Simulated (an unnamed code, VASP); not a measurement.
## Two plane-wave programs on Al12Pt

Contents of POSCAR:

```
Al12Pt
1.0
    5.6343731020      0.0000000000      0.0000000000
   -2.8171865510      4.8795102407      0.0000000000
    0.0000000000      0.0000000000     20.0320257113
Al Pt
12 1
Direct
    0.3333333333      0.1666666666      0.1996802549
    0.3333333333      0.6666666666      0.1996802549
    0.8333333333      0.1666666667      0.1996802549
    0.8333333333      0.6666666667      0.1996802549
    0.1666666667      0.3333333334      0.3128118626
    0.1666666667      0.8333333333      0.3128118626
    0.6666666667      0.3333333333      0.3128118626
    0.6666666667      0.8333333333      0.3128118626
    0.0000000000      0.0000000000      0.4259192672
    0.0000000000      0.5000000000      0.4259192672
    0.5000000000      0.0000000000      0.4259192672
    0.5000000000      0.5000000000      0.4259192672
    0.0000000000      0.2500000000      0.5142556590
```

The input INCAR.step1:

```
SYSTEM = Al12Pt
PREC = Accurate
ENCUT = 440
ISMEAR = 0
SIGMA = 0.1
LREAL = .False.
LASPH = .True.
NELM = 120
LDIPOL = .True.
IDIPOL = 3
DIPOL = 0.5 0.5 0.328
NBANDS = 35
GGA = PE
ALGO = Normal
EDIFF = 1E-5
LWAVE = .True.
LCHARG = .False.
GGA_COMPAT = .False.
NELMDL = -8
```

The input INCAR.step2:

```
SYSTEM = Al12Pt
PREC = Accurate
ENCUT = 440
EDIFF = 1E-6
ISMEAR = 0
SIGMA = 0.1
LREAL = .False.
LASPH = .True.
NELM = 120
ALGO = Normal
ISIF = 2
LWAVE = .False.
LCHARG = .False.
LDIPOL = .True.
IDIPOL = 3
DIPOL = 0.5 0.5 0.328
METAGGA = R2SCAN
LMIXTAU = .True.
NBANDS = 35
ISTART = 1
GGA_COMPAT = .False.
```

KPOINTS

```
regular mesh
0
Gamma
  6 6 1
  0 0 0
```

Input for the unnamed code:

```yaml
crystal:
  lattice:
    - [5.634373102, 0.0, 0.0]
    - [-2.817186551, 4.8795102407, 0.0]
    - [0.0, 0.0, 20.0320257113]
  atoms:
    - { symbol: Al, position: [0.3333333333, 0.1666666666, 0.1996802549] }
    - { symbol: Al, position: [0.3333333333, 0.6666666666, 0.1996802549] }
    - { symbol: Al, position: [0.8333333333, 0.1666666667, 0.1996802549] }
    - { symbol: Al, position: [0.8333333333, 0.6666666667, 0.1996802549] }
    - { symbol: Al, position: [0.1666666667, 0.3333333334, 0.3128118626] }
    - { symbol: Al, position: [0.1666666667, 0.8333333333, 0.3128118626] }
    - { symbol: Al, position: [0.6666666667, 0.3333333333, 0.3128118626] }
    - { symbol: Al, position: [0.6666666667, 0.8333333333, 0.3128118626] }
    - { symbol: Al, position: [0.0, 0.0, 0.4259192672] }
    - { symbol: Al, position: [0.0, 0.5, 0.4259192672] }
    - { symbol: Al, position: [0.5, 0.0, 0.4259192672] }
    - { symbol: Al, position: [0.5, 0.5, 0.4259192672] }
    - { symbol: Pt, position: [0.0, 0.25, 0.514255659] }
kpoints:
  mp_grid: { grid: [6, 6, 1] }
hamiltonian:
  xc: r2scan
  pseudopotentials: { kind: paw, paw: { folder: soft_1 } }
scf:
  occupations: { method: gaussian, width: 0.1 }
output:
  forces: true
  eigenvalues: true
efield:
  axis: 3
  dipole_correction: true
  ramp_width: 0.04
```

Alike in both runs: task single point; functional r2SCAN; k mesh 6 × 6 × 1; occupations gaussian, width 0.1 eV; no spin polarisation.

|  | VASP | unnamed code |
| --- | --- | --- |
| version | VASP 6.6.1 | unnamed code |
| potentials or method | VASP PAW PBE potentials, release 64 (Al, Pt) | scalar-relativistic, plane waves, PAW |
| plane-wave cutoff (eV) | 440 | 500 |
| valence electrons in the cell | 46 | 54 |

```tsv
	VASP	unnamed code	unnamed code less VASP
gap on the k mesh at the Fermi level (eV)	none	none	-
rms of the force components (eV/Å)	0.321	0.318	-0.0029
```

VASP's potentials were made for PBE, not for r2SCAN. Atom by atom the forces differ by 0.005 eV/Å (rms over components). A gap of «none» marks a metal or a gap that the smearing closes. The functional is the same, so the differences come from potentials, cutoffs and numerics. VASP's potentials hold 46 valence electrons a cell and the unnamed code's 54, so a difference there can come from the potentials and not from the codes.

Spin-orbit coupling is off throughout.

How long it took:

- unnamed code: 25 s of wall time on 1 thread of an AMD EPYC 9R45 (Zen 5), started by `dft run input.yaml --threads 1 --pin off --max-ram 3072MiB --backend cpu --events-out ev --progress --plain --runs-dir out`.

Each time is that of a single run on a host shared with other jobs, which can slow it. A time includes anything else that the run computed. The unnamed code was a development build. These times show the scale of the cost.
